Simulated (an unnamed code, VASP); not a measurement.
One calculation of HfO2, two programs

File INCAR:

```
SYSTEM = HfO2
PREC = Accurate ; ENCUT = 600
EDIFF = 1E-7 ; ISMEAR = 0
SIGMA = 0.05 ; LREAL = .False.
LASPH = .True. ; NELM = 60
ALGO = Normal ; ISIF = 3
LWAVE = .False. ; LCHARG = .False.
GGA = PE ; IBRION = 2
NSW = 100 ; EDIFFG = -0.01
```

The input KPOINTS:

```
Automatic mesh
0
Gamma
  6 6 4
  0 0 0
```

Contents of POSCAR:

```
HfO2
1.0
    3.5811735758      0.3376501676      0.0602101798
    0.3376501676      3.6478120717      0.0666120779
    0.0879349624      0.0972847213      4.9877155969
Hf O
2 4
Direct
    0.4598486494      0.5199770159      0.4969194964
    0.0368164418      0.0378736023      0.0141175829
   -0.0109293887      0.4781704741      0.6776853058
    0.5130386582     -0.0656275346      0.8034411521
    0.4810649270      0.0122452890      0.3164654688
    0.0201607123      0.5173611534      0.1913709941
```

Input for the unnamed code:

```yaml
crystal:
  lattice:
    - [3.5811735758, 0.3376501676, 0.0602101798]
    - [0.3376501676, 3.6478120717, 0.0666120779]
    - [0.0879349624, 0.0972847213, 4.9877155969]
  atoms:
    - { symbol: Hf, position: [0.4598486494, 0.5199770159, 0.4969194964] }
    - { symbol: Hf, position: [0.0368164418, 0.0378736023, 0.0141175829] }
    - { symbol: O, position: [-0.0109293887, 0.4781704741, 0.6776853058] }
    - { symbol: O, position: [0.5130386582, -0.0656275346, 0.8034411521] }
    - { symbol: O, position: [0.481064927, 0.012245289, 0.3164654688] }
    - { symbol: O, position: [0.0201607123, 0.5173611534, 0.1913709941] }
basis:
  ecutwfc: 420
kpoints:
  mp_grid: { grid: [6, 6, 4] }
hamiltonian:
  xc: pbe
scf:
  occupations: { method: gaussian, width: 0.05 }
output:
  forces: true
  stress: true
  eigenvalues: true
relax:
  adjacent_minimum: "off"
  f_tol: 0.01
  max_steps: 80
  cell: { stress_tol: 0.1 }
```

Change from the starting cell: all atoms moved at random, sigma 0.1 Å a component, cell strained at random, sigma 0.1; relaxed back.

Alike in both runs: task relaxation of cell and atoms; functional PBE; k mesh 6 × 6 × 4; occupations gaussian, width 0.05 eV; no spin polarisation.

|  | VASP | unnamed code |
| --- | --- | --- |
| version | VASP 6.6.1 | unnamed code |
| potentials or method | VASP PAW PBE potentials, release 64 (Hf_pv, O) | scalar-relativistic, plane waves, PAW |
| plane-wave cutoff (eV) | 600 | 420 |
| valence electrons in the cell | 44 | 76 |

|  | VASP | unnamed code | unnamed code less VASP |
| --- | --- | --- | --- |
| gap on the k mesh at the Fermi level, each at its own relaxed structure (eV) | 3.83 | 3.85 | +0.021 |
| relaxed volume (Å³/atom) | 11.25 | 11.41 | +0.161 |
| relaxed length of the cell vector where the two differ most in proportion (Å) | 5.178 | 5.209 | +0.0312 |

VASP's potentials hold 44 valence electrons a cell and the unnamed code's 76, so a difference there can come from the potentials and not from the codes.

Spin-orbit coupling is off throughout.

Run times:

- unnamed code: 233 s of wall time on 1 thread of a virtual AMD Turin (Zen 5), started by `dft run input.yaml --threads 1 --pin off --max-ram 2560MiB --backend cpu --events-out ev --progress --plain --runs-dir out`.

Each time is that of a single run on a host shared with other jobs, which can slow it. The unnamed code's time covers its whole relaxation, of 13 steps. The unnamed code was a development build.
